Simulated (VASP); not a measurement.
A run of VASP 6.6.1 is set up as follows.

INCAR

```
  PREC = Accurate
  ENCUT = 520
  EDIFF = 1E-8
  ISMEAR = -1
  SIGMA = 0.05
  LREAL = False
  LASPH = True
  NELM = 120
  ALGO = Normal
  ISIF = 2
  LWAVE = False
  LCHARG = False
  GGA = PE
  LEFG = True
  ISYM = 0
  NBANDS = 15
  GGA_COMPAT = False
```

The input KPOINTS:

```
Automatic mesh
0
Gamma
  15 15 15
  0.5 0.5 0.5
```

File POSCAR:

```
ZrC
1.0
    0.0000000000      2.3502100000      2.3502100000
    2.3502100000      0.0000000000      2.3502100000
    2.3502100000      2.3502100000      0.0000000000
Zr C
1 1
Direct
    0.5000000000      0.5000000000      0.5000000000
    0.0000000000      0.0000000000      0.0000000000
```

Potentials or basis: VASP PAW PBE potentials, release 64 (Zr_sv, C).

Command:

```console
$ cat potpaw_PBE.64/Zr_sv/POTCAR potpaw_PBE.64/C/POTCAR > POTCAR
$ mpirun -np 1 vasp_std > vasp.out
```

(1) Predict the band gap on the k mesh.

(2) What does it give for the pressure?

Answers

(1) zero (bands 8 and 9 overlap by 0.95 eV).

(2) 1.4 GPa.

The VASP run behind this (2 atoms in its input) needed 42 min (wall time) on one MPI rank of Intel Xeon Platinum 8488C (Sapphire Rapids). The host was shared with other jobs.
